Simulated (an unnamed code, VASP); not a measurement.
## Two plane-wave programs on Pt

```
Pt
1.0
    -1.54662    1.54662    1.54662
     1.54662   -1.54662    1.54662
     1.54662    1.54662   -1.54662
Pt
1
Direct
  0.00000 0.00000 0.00000
```

Alike in both runs: functional PBEsol; dispersion D3(BJ); k mesh 13 × 13 × 13; no spin polarisation.

The unnamed code relaxed the structure, and its values are those at the end. VASP's run is a single point on that final structure, the one shown.

```csv
,VASP,unnamed code
version,VASP 6.6.1,unnamed code
potentials or method,"VASP PAW PBE potentials, release 64 (Pt), cutoff 500 eV","plane waves, PAW"
occupations,"fermi-dirac, width 0.1 eV",fermi-dirac
valence electrons in the cell,10,18
```

VASP gave:

- pressure (GPa): -0.3

What did the unnamed code give for the same quantities?

Pressure (GPa): 0.0.

VASP's potentials were made for PBE, not for PBEsol. VASP's potentials hold 10 valence electrons a cell and the unnamed code's 18, so a difference there can come from the potentials and not from the codes.

Spin-orbit coupling is off throughout.

How long it took:

- unnamed code: 5.7 s of wall time on 1 thread of an Arm Neoverse V2.

Each run was timed once on a shared host, so it is rough. The unnamed code's time covers its whole relaxation, of 6 steps. The unnamed code was a development build.
